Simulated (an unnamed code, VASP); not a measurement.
## Two plane-wave programs on TaN

INCAR

```
SYSTEM = TaN
ALGO = Normal ; EDIFF = 1E-6
ENCUT = 700 ; GGA = PS
GGA_COMPAT = .False. ; ISIF = 2
ISMEAR = 0 ; LASPH = .True.
LCHARG = .False. ; LREAL = .False.
LWAVE = .False. ; NBANDS = 26
NELM = 120 ; PREC = Accurate
SIGMA = 0.15
```

Contents of KPOINTS:

```
k-points
0
Gamma
  18 18 8
  0 0 0
```

POSCAR

```
TaN
1.0
    3.2859347901      0.0000000000      0.0000000000
   -1.6429673951      2.8457030034      0.0000000000
    0.0000000000      0.0000000000      6.1184105792
Ta N
2 2
Direct
    0.3333333333      0.6666666667      0.0301041378
    0.6666666667      0.3333333333      0.5301041378
    0.3333333333      0.6666666667      0.3548958622
    0.6666666667      0.3333333333      0.8548958622
```

Input for the unnamed code:

```yaml
crystal:
  lattice:
    - [3.2859347901, 0.0, 0.0]
    - [-1.6429673951, 2.8457030034, 0.0]
    - [0.0, 0.0, 6.1184105792]
  atoms:
    - { symbol: Ta, position: [0.3333333333, 0.6666666667, 0.0301041378] }
    - { symbol: Ta, position: [0.6666666667, 0.3333333333, 0.5301041378] }
    - { symbol: "N", position: [0.3333333333, 0.6666666667, 0.3548958622] }
    - { symbol: "N", position: [0.6666666667, 0.3333333333, 0.8548958622] }
basis:
  ecutwfc: 520.0
kpoints:
  mp_grid: { grid: [18, 18, 8] }
hamiltonian:
  xc: pbesol
  pseudopotentials: { kind: paw, paw: { folder: soft_1 } }
scf:
  occupations: { method: gaussian, width: 0.15 }
output:
  forces: true
  stress: true
  eigenvalues: true
```

Alike in both runs: task single point; functional PBEsol; k mesh 18 × 18 × 8; occupations gaussian, width 0.15 eV; no spin polarisation.

```csv
,VASP,unnamed code
version,VASP 6.6.1,unnamed code
potentials or method,"VASP PAW PBE potentials, release 64 (Ta_sv_GW, N)","scalar-relativistic, plane waves, PAW"
plane-wave cutoff (eV),700,520
valence electrons in the cell,36,36
```

```tsv
	VASP	unnamed code	unnamed code less VASP
gap on the k mesh at the Fermi level (eV)	none	none	-
pressure (GPa)	-22.4	-22.3	+0.06
traceless stress, the component that is largest in VASP (GPa)	3.04	2.88	-0.157
rms of the force components (eV/Å)	0.262	0.253	-0.0097
```

VASP's potentials were made for PBE, not for PBEsol, and the unnamed code warns of the same on its side. Atom by atom the forces differ by 0.010 eV/Å (rms over components). A gap of «none» marks a metal or a gap that the smearing closes.

Neither program's run includes spin-orbit coupling.

How long it took:

|  | unnamed code | VASP |
| --- | --- | --- |
| wall time | 24 s | not given |
| run on | 2 threads | 1 core |
| processor | Arm Neoverse N1 | Intel Xeon Platinum 8259CL (Skylake/Cascade Lake) |
| launch command | `dft run input.yaml --threads 2 --pin off --max-ram 4096MiB --backend cpu --events-out ev --progress --plain --runs-dir out` | `mpirun -np 1 vasp_std > vasp.out` |

Each run was timed once on a shared host, so it is rough. A time includes anything else that the run computed. The unnamed code was a development build.
